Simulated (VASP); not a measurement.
# CmAs: single point with PBE+U

The system is CmAs.

```
Cm As
1.0
     0.00000    2.95050    2.95050
     2.95050    0.00000    2.95050
     2.95050    2.95050    0.00000
Cm As
1 1
Direct
  0.50000 0.50000 0.50000
  0.00000 0.00000 0.00000
```

```json
{
 "Program": "VASP 6.6.1",
 "Task": "single point",
 "Functional": "PBE",
 "Potentials or basis": "VASP PAW PBE potentials, release 64 (Cm, As)",
 "Cutoff": "520 eV",
 "k mesh": "8 × 8 × 8",
 "Occupations": "gaussian, width 0.05 eV",
 "Spin": "collinear spin",
 "Starting moments": "[7.0, 0.0] μB",
 "Hubbard terms": "Cm f U = 4.0 eV"
}
```

```json
{
  "Pressure": "2.6 GPa",
  "Band gap on the k mesh": "zero (filled and empty bands overlap)",
  "Net moment": "6.99 μB per cell",
  "Site moments": "Cm +6.89; As -0.12 μB",
  "Valence electrons inside the program's atomic spheres": "Cm 16.14; As 2.88"
}
```

Levels at points of the mesh, in eV from the Fermi level:
Spin up:
```tsv
k point	band 13	band 14	band 15	band 16	band 17	band 18
(0.00, 0.00, 0.00)	1.04	1.04	1.04	1.13	1.13	1.13
(0.50, 0.00, 0.00)	-4.37	-2.22	-2.22	3.93	3.93	4.02
(0.50, 0.50, 0.00)	-2.13	-0.83	-0.05	-0.05	3.00	3.42
```
Spin down:
```tsv
k point	band 5	band 6	band 7	band 8	band 9	band 10	band 11	band 12
(0.00, 0.00, 0.00)	-10.98	-0.10	-0.10	-0.10	2.07	2.07	2.07	2.80
(0.50, 0.00, 0.00)	-9.14	-4.36	-1.95	-1.95	2.45	2.96	2.96	3.27
(0.50, 0.50, 0.00)	-10.09	-1.82	-0.56	-0.56	-0.09	3.12	3.13	3.23
```

Eigenvalues of the final occupation matrices:
| site | spin | trace | eigenvalues |
| --- | --- | --- | --- |
| site 1 f | 1 | 6.92 | 0.99 0.99 0.99 0.99 0.99 0.99 0.99 |
| site 1 f | 2 | 0.07 | 0.00 0.01 0.01 0.01 0.02 0.02 0.02 |

Run time: 2.3 min on 1 thread of AMD EPYC 7R43 64-Core Processor (Zen 3), on a shared host, peak memory 0.22 GiB.

Caveat: the magnetic or orbital state may not be the lowest; spin-orbit coupling is left out, which moves the levels of the heavy elements; the U is typed as a test and isn't derived for this compound.
